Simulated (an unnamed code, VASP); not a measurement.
# Pd: VASP beside the unnamed code

File INCAR:

```
PREC = Accurate
ENCUT = 520
EDIFF = 1E-7
ISMEAR = 0
SIGMA = 0.1
LREAL = F
LASPH = T
NELM = 60
ALGO = Fast
ISIF = 2
LWAVE = F
LCHARG = F
GGA = PE
NBANDS = 28
```

File KPOINTS:

```
regular mesh
0
Gamma
  24 24 6
```

The input POSCAR:

```
Pd
1.0
    2.8353058850      0.0000000000      0.0000000000
   -1.4176529425      2.4554469239      0.0000000000
    0.0000000000      0.0000000000      9.3622686674
Pd
4
Direct
    0.0000000000      0.0000000000      0.0000000000
    0.3333333333      0.6666666667      0.2500000000
    0.0000000000      0.0000000000      0.5000000000
    0.6666666667      0.3333333333      0.7500000000
```

Input for the unnamed code:

```yaml
crystal:
  lattice:
    - [2.835305885, 0.0, 0.0]
    - [-1.4176529425, 2.4554469239, 0.0]
    - [0.0, 0.0, 9.3622686674]
  atoms:
    - { symbol: Pd, position: [0.0, 0.0, 0.0] }
    - { symbol: Pd, position: [0.3333333333, 0.6666666667, 0.25] }
    - { symbol: Pd, position: [0.0, 0.0, 0.5] }
    - { symbol: Pd, position: [0.6666666667, 0.3333333333, 0.75] }
basis:
  ecutwfc: 420
kpoints:
  mp_grid: { grid: [24, 24, 6] }
hamiltonian:
  xc: pbe
scf:
  occupations: { method: gaussian, width: 0.1 }
output:
  forces: true
  stress: true
  eigenvalues: true
```

Change from the starting cell: equal strain along all axes, cell held, atoms relaxed: +2.0 %.

Alike in both runs: task single point; functional PBE; k mesh 24 × 24 × 6; occupations gaussian, width 0.1 eV; no spin polarisation.

|  | VASP | unnamed code |
| --- | --- | --- |
| version | VASP 6.6.1 | unnamed code |
| potentials or method | VASP PAW PBE potentials, release 64 (Pd) | scalar-relativistic, plane waves, PAW |
| plane-wave cutoff (eV) | 520 | 420 |
| valence electrons in the cell | 40 | 72 |

```tsv
	VASP	unnamed code	unnamed code less VASP
gap on the k mesh at the Fermi level (eV)	none	none	-
pressure (GPa)	-8.6	-8.4	+0.21
```

A gap of «none» marks a metal or a gap that the smearing closes. The functional is the same, so the differences come from potentials, cutoffs and numerics. VASP's potentials hold 40 valence electrons a cell and the unnamed code's 72, so a difference there can come from the potentials and not from the codes.

Run times:

- unnamed code: 26 s of wall time on 1 thread of an Arm Neoverse V1, started by `dft run input.yaml --threads 1 --pin off --max-ram 2560MiB --backend cpu --events-out ev --progress --plain --runs-dir out`.

Each run was timed once on a shared host, so it is rough. A time includes anything else that the run computed. The unnamed code was a development build.
